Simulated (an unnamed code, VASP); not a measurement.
MnO: VASP beside the unnamed code

INCAR

```
SYSTEM = MnO
ALGO     = Normal         ! electronic algorithm
EDIFF    = 1E-8           ! SCF threshold, eV
ENCUT    = 520            ! plane-wave cutoff, eV
GGA      = CA             ! functional
ISIF     = 2              ! what is computed and relaxed
ISMEAR   = -1             ! smearing method
ISPIN    = 2              ! spin polarisation
LASPH    = .TRUE.         ! aspherical terms in the spheres
LCHARG   = .FALSE.        ! write CHGCAR
LEFG     = .TRUE.       
LMAXMIX  = 4              ! l up to which the mixer works
LORBIT   = 11             ! projections on sites
LREAL    = .FALSE.        ! projectors in reciprocal space
LWAVE    = .FALSE.        ! write WAVECAR
MAGMOM   = 4 0            ! initial moments
NBANDS   = 20             ! bands
NELM     = 150            ! most SCF steps
PREC     = Accurate       ! precision mode
SIGMA    = 0.05           ! smearing width, eV
```

The input KPOINTS:

```
k-points
0
G
  16 16 16
  0 0 0
```

File POSCAR:

```
MnO
1.0
    0.0000000000      2.1997800000      2.2220000000
    2.1997800000      0.0000000000      2.2220000000
    2.1997800000      2.1997800000      0.0000000000
Mn O
1 1
Direct
    0.0000000000      0.0000000000      0.0000000000
    0.5000000000      0.5000000000      0.5000000000
```

Input for the unnamed code:

```yaml
crystal:
  lattice:
    - [0.0, 2.19978, 2.222]
    - [2.19978, 0.0, 2.222]
    - [2.19978, 2.19978, 0.0]
  atoms:
    - { symbol: Mn, position: [0.0, 0.0, 0.0], spin: 4.0 }
    - { symbol: O, position: [0.5, 0.5, 0.5] }
magnetization:
  spin_polarized: true
kpoints:
  mp_grid: { grid: [16, 16, 16] }
scf:
  occupations: { method: fermi_dirac, width: 0.05 }
hamiltonian:
  xc: lda
  pseudopotentials: { kind: paw }
output:
  forces: true
  stress: true
  eigenvalues: true
  efg: { contact_densities: true }
  write_density: true
  write_potential: true
  elf: true
  volumetric_format: npy
```

Change from the starting cell: equal xx and yy strain of -1 %, PAW files.

Alike in both runs: task electric field gradients; functional LDA; k mesh 16 × 16 × 16; occupations fermi-dirac, width 0.05 eV; collinear spin.

|  | VASP | unnamed code |
| --- | --- | --- |
| version | VASP 6.6.1 | unnamed code |
| potentials or method | VASP PAW LDA potentials, release 64 (Mn_pv, O) | PAW with the unnamed code's default frozen-core files, scalar-relativistic |
| plane-wave cutoff (eV) | 520 | 420 |
| valence electrons in the cell | 19 | 21 |

|  | VASP | unnamed code | unnamed code less VASP |
| --- | --- | --- | --- |
| pressure (GPa) | -15.7 | -14.6 | +1.15 |
| traceless stress, the component that is largest in VASP (GPa) | 0.29 | 0.26 | -0.025 |
| net moment per atom (μB) | 2.24 | 2.27 | +0.039 |
| size of the moment on the site where the two differ most (μB) | 4.07 | 3.85 | -0.218 |
| size of Vzz on the site where it differs most (V/Å²) | 2.3 | 2.4 | +0.11 |

LDA's correlation is that of Perdew and Zunger in VASP and of Perdew and Wang (1992) in the unnamed code. Site moments also hang on the region over which each program counts them. VASP's potentials hold 19 valence electrons a cell and the unnamed code's 21, so a difference there can come from the potentials and not from the codes.

Time and hardware:

- unnamed code: 19 s of wall time on 1 thread of an Intel Xeon Platinum 8488C (Sapphire Rapids), started by `dft run input.yaml --threads 1 --pin off --max-ram 3072MiB --backend cpu --events-out ev --progress --plain --runs-dir out`.

Each time is that of a single run on a shared host, so it is rough. A time includes anything else that the run computed. The unnamed code was a development build. These times show the scale of the cost.
